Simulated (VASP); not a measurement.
# V2O5 (Cmcm) in VASP: electric field gradients with r2SCAN

Aim: the electric field gradients of V2O5 with r2SCAN.

Everything below comes from runs of VASP 6.6.1. Logs are shortened: lines on timing, memory, paths and dates and some standing lists are left out, and cuts for length are marked.

### 1 The cell of the first run

It takes space group Cmcm (No. 63, orthorhombic). Conventional cell: a = 3.538 Å, b = 10.049 Å, c = 11.443 Å, α = 90.00°, β = 90.00°, γ = 90.00°. V (site symmetry m) has 5 O at 1.59 to 2.03 Å within 2.1 Å. O (site symmetry m2m) has 2 V at 1.79 Å within 2.4 Å. O (site symmetry m) has 1 V at 1.59 Å within 2.1 Å. O (site symmetry m) has 3 V at 1.88 to 2.03 Å and 2 O at 2.36 Å within 2.5 Å.

### 2 Electric field gradients, r2SCAN

POSCAR reads:

```
V2O5
1.0
    1.7689253000     -5.0246451100      0.0000000000
    1.7689253000      5.0246451100      0.0000000000
    0.0000000000      0.0000000000     11.4429288300
V O
4 10
Direct
    0.7040038000      0.2959962000      0.6043288700
    0.2959962000      0.7040038000      0.3956711300
    0.2959962000      0.7040038000      0.1043288700
    0.7040038000      0.2959962000      0.8956711300
    0.7677134900      0.2322865100      0.7500000000
    0.5469501900      0.4530498100      0.6185194100
    0.2502512600      0.7497487400      0.5681622400
    0.7497487400      0.2502512600      0.4318377600
    0.4530498100      0.5469501900      0.3814805900
    0.2322865100      0.7677134900      0.2500000000
    0.4530498100      0.5469501900      0.1185194100
    0.5469501900      0.4530498100      0.8814805900
    0.7497487400      0.2502512600      0.0681622400
    0.2502512600      0.7497487400      0.9318377600
```

INCAR.step1 reads:

```
SYSTEM = V2O5
PREC     = Accurate       ! precision mode
ENCUT    = 520            ! plane-wave cutoff, eV
ISMEAR   = -1             ! smearing method
SIGMA    = 0.02           ! smearing width, eV
LREAL    = .FALSE.        ! projectors in reciprocal space
LASPH    = .TRUE.         ! aspherical terms in the spheres
NELM     = 100            ! most SCF steps
NBANDS   = 69             ! bands
GGA      = PE             ! functional
ALGO     = Normal         ! electronic algorithm
EDIFF    = 1E-4           ! SCF threshold, eV
LWAVE    = .TRUE.         ! write WAVECAR
LCHARG   = .FALSE.        ! write CHGCAR
```

INCAR.step2 reads:

```
SYSTEM = V2O5
PREC     = Accurate       ! precision mode
ENCUT    = 520            ! plane-wave cutoff, eV
EDIFF    = 1E-8           ! SCF threshold, eV
ISMEAR   = -1             ! smearing method
SIGMA    = 0.02           ! smearing width, eV
LREAL    = .FALSE.        ! projectors in reciprocal space
LASPH    = .TRUE.         ! aspherical terms in the spheres
NELM     = 100            ! most SCF steps
ALGO     = Normal         ! electronic algorithm
ISIF     = 2              ! what is computed and relaxed
LWAVE    = .FALSE.        ! write WAVECAR
LCHARG   = .FALSE.        ! write CHGCAR
METAGGA  = R2SCAN         ! meta-GGA
LMIXTAU  = .TRUE.       
LEFG     = .TRUE.       
NBANDS   = 69             ! bands
ISTART   = 1
```

KPOINTS reads:

```
Automatic mesh
0
G
  6 6 2
  0 0 0
```

Potentials or basis: VASP PAW PBE potentials, release 64 (V_sv, O).

Launch:

```
cat potpaw_PBE.64/V_sv/POTCAR potpaw_PBE.64/O/POTCAR > POTCAR
cp INCAR.step1 INCAR
mpirun -np 1 vasp_std > vasp.out
cp INCAR.step2 INCAR
mpirun -np 1 vasp_std > vasp.out
```

OUTCAR:

```text
SYSTEM = V2O5
   PREC = Accurate
   ENCUT = 520
   EDIFF = 1E-8
   ISMEAR = -1
   LREAL = .FALSE.
   LASPH = .TRUE.
   NELM = 100
   ISIF = 2
   METAGGA = R2SCAN
   ISTART = 1

 ion  position               nearest neighbor table
   1  0.704  0.296  0.604-   6 1.59   5 1.79   7 1.88   7 1.88   8 2.03
   2  0.296  0.704  0.396-   9 1.59  10 1.79   8 1.88   8 1.88   7 2.03
   3  0.296  0.704  0.104-  11 1.59  10 1.79  13 1.88  13 1.88  14 2.03
   4  0.704  0.296  0.896-  12 1.59   5 1.79  14 1.88  14 1.88  13 2.03
   5  0.768  0.232  0.750-   1 1.79   4 1.79
   6  0.547  0.453  0.619-   1 1.59
   7  0.250  0.750  0.568-   1 1.88   1 1.88   2 2.03
   8  0.750  0.250  0.432-   2 1.88   2 1.88   1 2.03
   9  0.453  0.547  0.381-   2 1.59
  10  0.232  0.768  0.250-   2 1.79   3 1.79
  11  0.453  0.547  0.119-   3 1.59
  12  0.547  0.453  0.881-   4 1.59
  13  0.750  0.250  0.068-   3 1.88   3 1.88   4 2.03
  14  0.250  0.750  0.932-   4 1.88   4 1.88   3 2.03

  LATTYP: Found a base centered orthorhombic cell.
 ALAT       =     3.5378506000
 B/A-ratio  =     2.8405072334
 C/A-ratio  =     3.2344296365

  Lattice vectors:

 A1 = (   1.7689253000,  -5.0246451100,   0.0000000000)
 A2 = (   1.7689253000,   5.0246451100,   0.0000000000)
 A3 = (   0.0000000000,   0.0000000000,  11.4429288300)

Analysis of symmetry for initial positions (statically):
=====================================================================
 Subroutine PRICEL returns:
 Original cell was already a primitive cell.

 Routine SETGRP: Setting up the symmetry group for a
 base centered orthorhombic supercell.

 Subroutine GETGRP returns: Found  8 space group operations
 (whereof  4 operations were pure point group operations)
 out of a pool of  8 trial point group operations.

The static configuration has the point symmetry C_2h.
 The point group associated with its full space group is D_2h.

Analysis of symmetry for dynamics (positions and initial velocities):
=====================================================================
 Subroutine PRICEL returns:
 Original cell was already a primitive cell.

[... 1911 lines left out ...]
     0.000000000  0.000000000 11.442928830     0.000000000  0.000000000  0.087390214

 POSITION                                       TOTAL-FORCE (eV/Angst)
 -----------------------------------------------------------------------------------
      1.76893     -2.05009      6.91529         0.000000      0.310993      0.085460
      1.76893      2.05009      4.52764         0.000000     -0.310993     -0.085460
      1.76893      2.05009      1.19383         0.000000     -0.310993      0.085460
      1.76893     -2.05009     10.24910         0.000000      0.310993     -0.085460
      1.76893     -2.69033      8.58220         0.000000      0.081244     -0.000000
      1.76893     -0.47182      7.07767         0.000000     -0.400344     -0.060730
      1.76893      2.50980      6.50144         0.000000      0.023336      0.000935
      1.76893     -2.50980      4.94149         0.000000     -0.023336     -0.000935
      1.76893      0.47182      4.36526         0.000000      0.400344      0.060730
      1.76893      2.69033      2.86073         0.000000     -0.081244     -0.000000
      1.76893      0.47182      1.35621         0.000000      0.400344     -0.060730
      1.76893     -0.47182     10.08672         0.000000     -0.400344      0.060730
      1.76893     -2.50980      0.77998         0.000000     -0.023336      0.000935
      1.76893      2.50980     10.66295         0.000000      0.023336     -0.000935
 -----------------------------------------------------------------------------------
    total drift:                                0.000000     -0.000000      0.000000

  FREE ENERGIE OF THE ION-ELECTRON SYSTEM (eV)
  ---------------------------------------------------
  free  energy   TOTEN  =      -150.1471126727 eV

  energy  without entropy=     -150.1471126727  energy(sigma->0) =     -150.14711267

 Electric field gradients (V/A^2)
---------------------------------------------------------------------
 ion       V_xx      V_yy      V_zz      V_xy      V_xz      V_yz
---------------------------------------------------------------------
   1      -2.432    -1.638     4.070    -0.000    -0.000     1.448
   2      -2.432    -1.638     4.070     0.000     0.000     1.448
   3      -2.432    -1.638     4.070     0.000     0.000    -1.448
   4      -2.432    -1.638     4.070    -0.000    -0.000    -1.448
   5      24.165   -48.253    24.088    -0.000     0.000     0.000
   6      10.911   -12.181     1.270     0.000     0.000    -3.033
   7      39.574   -43.116     3.542     0.000     0.000     7.353
   8      39.574   -43.116     3.542    -0.000    -0.000     7.353
   9      10.911   -12.181     1.270    -0.000    -0.000    -3.033
  10      24.165   -48.253    24.088     0.000    -0.000    -0.000
  11      10.911   -12.181     1.270     0.000    -0.000     3.033
  12      10.911   -12.181     1.270    -0.000     0.000     3.033
  13      39.574   -43.116     3.542     0.000    -0.000    -7.353
  14      39.574   -43.116     3.542     0.000    -0.000    -7.353
---------------------------------------------------------------------

 Electric field gradients after diagonalization (V/A^2)
 (convention: |V_zz| > |V_xx| > |V_yy|)
----------------------------------------------------------------------
 ion       V_xx      V_yy      V_zz     asymmetry (V_yy - V_xx)/ V_zz
----------------------------------------------------------------------
   1      -2.432    -1.984     4.416       0.102
   2      -2.432    -1.984     4.416       0.102
   3      -2.432    -1.984     4.416       0.102
   4      -2.432    -1.984     4.416       0.102
   5      24.165    24.088   -48.253       0.002
   6      10.911     1.923   -12.834       0.700
   7      39.574     4.673   -44.248       0.789
   8      39.574     4.673   -44.248       0.789
   9      10.911     1.923   -12.834       0.700
  10      24.165    24.088   -48.253       0.002
  11      10.911     1.923   -12.834       0.700
  12      10.911     1.923   -12.834       0.700
  13      39.574     4.673   -44.248       0.789
  14      39.574     4.673   -44.248       0.789
----------------------------------------------------------------------

           NMR quadrupolar parameters

 Cq : quadrupolar parameter    Cq=e*Q*V_zz/h
 eta: asymmetry parameters     (V_yy - V_xx)/ V_zz
 Q  : nuclear electric quadrupole moment in mb (millibarn)
----------------------------------------------------------------------
 ion       Cq(MHz)       eta       Q (mb)
----------------------------------------------------------------------
   1       0.011       0.102       1.000
   2       0.011       0.102       1.000
   3       0.011       0.102       1.000
   4       0.011       0.102       1.000
   5      -0.117       0.002       1.000
   6      -0.031       0.700       1.000
   7      -0.107       0.789       1.000
   8      -0.107       0.789       1.000
   9      -0.031       0.700       1.000
  10      -0.117       0.002       1.000
  11      -0.031       0.700       1.000
  12      -0.031       0.700       1.000
  13      -0.107       0.789       1.000
  14      -0.107       0.789       1.000
----------------------------------------------------------------------
```

OUTCAR.step1:

```text
SYSTEM = V2O5
   PREC = Accurate
   ENCUT = 520
   ISMEAR = -1
   LREAL = .FALSE.
   LASPH = .TRUE.
[... 1977 lines left out ...]
      1.76893     -0.47182     10.08672         0.000000      0.016724     -0.002732
      1.76893     -2.50980      0.77998         0.000000      0.032851      0.080038
      1.76893      2.50980     10.66295         0.000000     -0.032851     -0.080038
 -----------------------------------------------------------------------------------
    total drift:                                0.000000     -0.000000      0.000000

  FREE ENERGIE OF THE ION-ELECTRON SYSTEM (eV)
  ---------------------------------------------------
  free  energy   TOTEN  =      -117.3224251993 eV

  energy  without entropy=     -117.3224251993  energy(sigma->0) =     -117.32242520
```

OSZICAR.step1:

```text
N       E                     dE             d eps       ncg     rms          rms(c)
DAV:   1     0.150295178190E+04    0.15030E+04   -0.64800E+04  3828   0.165E+03
DAV:   2     0.514654888517E+02   -0.14515E+04   -0.13793E+04  3798   0.493E+02
DAV:   3    -0.153673712778E+03   -0.20514E+03   -0.20191E+03  4044   0.177E+02
DAV:   4    -0.159862962523E+03   -0.61892E+01   -0.61760E+01  4264   0.331E+01
DAV:   5    -0.159976986809E+03   -0.11402E+00   -0.11392E+00  4347   0.466E+00    0.939E+01
DAV:   6    -0.151428527334E+03    0.85485E+01   -0.42097E+02  4759   0.115E+02    0.704E+01
DAV:   7    -0.143307121350E+03    0.81214E+01   -0.56213E+02  4748   0.148E+02    0.551E+01
DAV:   8    -0.126935996655E+03    0.16371E+02   -0.40969E+01  4190   0.357E+01    0.264E+01
DAV:   9    -0.118322914547E+03    0.86131E+01   -0.16902E+01  5043   0.230E+01    0.842E+00
DAV:  10    -0.117654056538E+03    0.66886E+00   -0.26547E+00  4681   0.779E+00    0.462E+00
DAV:  11    -0.117444458822E+03    0.20960E+00   -0.15794E+00  4535   0.728E+00    0.380E+00
DAV:  12    -0.117402624040E+03    0.41835E-01   -0.61435E-01  5024   0.547E+00    0.260E+00
DAV:  13    -0.117346758731E+03    0.55865E-01   -0.16116E-01  4157   0.271E+00    0.112E+00
DAV:  14    -0.117323192116E+03    0.23567E-01   -0.57820E-02  4344   0.159E+00    0.297E-01
DAV:  15    -0.117323743441E+03   -0.55133E-03   -0.87432E-03  4558   0.479E-01    0.293E-01
DAV:  16    -0.117322478863E+03    0.12646E-02   -0.63217E-03  4961   0.534E-01    0.111E-01
DAV:  17    -0.117322425199E+03    0.53663E-04   -0.90037E-04  4008   0.210E-01
   1 F= -.11732243E+03 E0= -.11732243E+03  d E =-.906159E-13
```

Run time: 37 min. Hardware: 1 thread of Intel Xeon Platinum 8488C (Sapphire Rapids), shared host; peak memory 0.56 GiB.

Results:

| Item | Value |
| --- | --- |
| Free energy | -150.1471 eV |
| Pressure | -1.1 GPa |
| Largest force | 0.405 eV/Å |
| Band gap on the k mesh | 2.46 eV, indirect (least direct gap 2.59 eV) |

Forces in eV/Å, atoms in the order of the input:
```
V    0.000  0.311  0.085
V    0.000 -0.311 -0.085
V    0.000 -0.311  0.085
V    0.000  0.311 -0.085
O    0.000  0.081  0.000
O    0.000 -0.400 -0.061
O    0.000  0.023  0.001
O    0.000 -0.023 -0.001
O    0.000  0.400  0.061
O    0.000 -0.081  0.000
O    0.000  0.400 -0.061
O    0.000 -0.400  0.061
O    0.000 -0.023  0.001
O    0.000  0.023 -0.001
```

Stress tensor (GPa, compression positive):
```
-0.48  0.00  0.00
 0.00 -2.08  0.00
 0.00  0.00 -0.83
```

Levels at points of the mesh, in eV from the valence-band top:
| k point | band 53 | band 54 | band 55 | band 56 | band 57 | band 58 | band 59 | band 60 |
| --- | --- | --- | --- | --- | --- | --- | --- | --- |
| (0.00, 0.00, 0.00) | -0.63 | -0.61 | -0.38 | -0.10 | 2.49 | 2.67 | 3.84 | 3.95 |
| (0.50, 0.00, 0.00) | -0.36 | -0.31 | -0.17 | -0.08 | 2.95 | 2.96 | 3.60 | 3.61 |
| (0.50, 0.50, 0.00) | -0.47 | -0.45 | -0.42 | -0.32 | 2.46 | 2.63 | 3.83 | 3.95 |
| (0.00, 0.00, 0.50) | -0.66 | -0.66 | -0.23 | -0.23 | 2.58 | 2.58 | 3.90 | 3.90 |
| (0.50, 0.00, 0.50) | -0.22 | -0.22 | -0.03 | -0.03 | 3.00 | 3.00 | 3.57 | 3.57 |
| (0.50, 0.50, 0.50) | -0.46 | -0.46 | -0.38 | -0.38 | 2.54 | 2.54 | 3.90 | 3.90 |

Electric field gradients, principal values (V/Å²):
```
atom   least  middle  greatest (by size)
 1 V  -1.984  -2.432               4.416
 2 V  -1.984  -2.432               4.416
 3 V  -1.984  -2.432               4.416
 4 V  -1.984  -2.432               4.416
 5 O  24.088  24.165             -48.253
 6 O   1.923  10.911             -12.834
 7 O   4.673  39.574             -44.248
 8 O   4.673  39.574             -44.248
 9 O   1.923  10.911             -12.834
10 O  24.088  24.165             -48.253
11 O   1.923  10.911             -12.834
12 O   1.923  10.911             -12.834
13 O   4.673  39.574             -44.248
14 O   4.673  39.574             -44.248
```

Caveat: without QUAD_EFG the Cq values of the log hold for a quadrupole moment of 1 mb, not for the nuclei; the PAW data sets were made with another functional, which shifts forces and pressure a little. r2SCAN opens gaps a little over a GGA but as a rule still falls short of measured ones.
